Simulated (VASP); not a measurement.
Here is a VASP 6.6.1 calculation.

POSCAR

```
TiAl3
1.0
    3.8240007107      0.0000000000      0.0000000000
    0.0000000000      3.8240007107      0.0000000000
    0.0000000000      0.0000000000      8.4781917746
Ti Al
2 6
Direct
    0.0000000000      0.0000000000      0.0000000000
    0.5000000000      0.5000000000      0.5000000000
    0.5000000000      0.5000000000      0.0000000000
    0.0000000000      0.5000000000      0.2500000000
    0.5000000000      0.0000000000      0.2500000000
    0.0000000000      0.0000000000      0.5000000000
    0.5000000000      0.0000000000      0.7500000000
    0.0000000000      0.5000000000      0.7500000000
```

File INCAR.step1:

```
SYSTEM = TiAl3
  PREC = Accurate
  ENCUT = 520
  ISMEAR = 0
  SIGMA = 0.1
  LREAL = .FALSE.
  LASPH = .TRUE.
  NELM = 60
  NBANDS = 31
  GGA = PE
  ALGO = Normal
  EDIFF = 1E-4
  LWAVE = .TRUE.
  LCHARG = .FALSE.
```

INCAR.step2

```
SYSTEM = TiAl3
  PREC = Accurate
  ENCUT = 520
  EDIFF = 1E-6
  ISMEAR = 0
  SIGMA = 0.1
  LREAL = .FALSE.
  LASPH = .TRUE.
  NELM = 60
  ALGO = Normal
  ISIF = 2
  LWAVE = .FALSE.
  LCHARG = .FALSE.
  METAGGA = R2SCAN
  LMIXTAU = .TRUE.
  NBANDS = 31
  ISTART = 1
```

File KPOINTS:

```
Automatic mesh
0
G
  10 10 4
  0 0 0
```

Potentials or basis: VASP PAW PBE potentials, release 64 (Ti_sv, Al).

Run with:

```sh
$ cat potpaw_PBE.64/Ti_sv/POTCAR potpaw_PBE.64/Al/POTCAR > POTCAR
$ cp INCAR.step1 INCAR
$ mpirun -np 1 vasp_std > vasp.out
$ cp INCAR.step2 INCAR
$ mpirun -np 1 vasp_std > vasp.out
```

Question: What does it give for the band gap on the k mesh?

Answer: Zero (bands 21 and 22 overlap by 2.27 eV).

Question: What does it give for the pressure?

Answer: 1.1 GPa.

Stress tensor (GPa, compression positive):
```
0.37 0.00 0.00
0.00 0.37 0.00
0.00 0.00 2.50
```

Caveat: the cell differs from its parent crystal (strain along c alone, the other axes held: -1.0 %); the PAW data sets were made with another functional, which shifts forces and pressure a little.

The r2SCAN single point behind this (8 atoms in its input) took 4.6 min (wall time) on one MPI rank of Intel Xeon 6975P-C (Granite Rapids). The host was shared, so the time is rough.
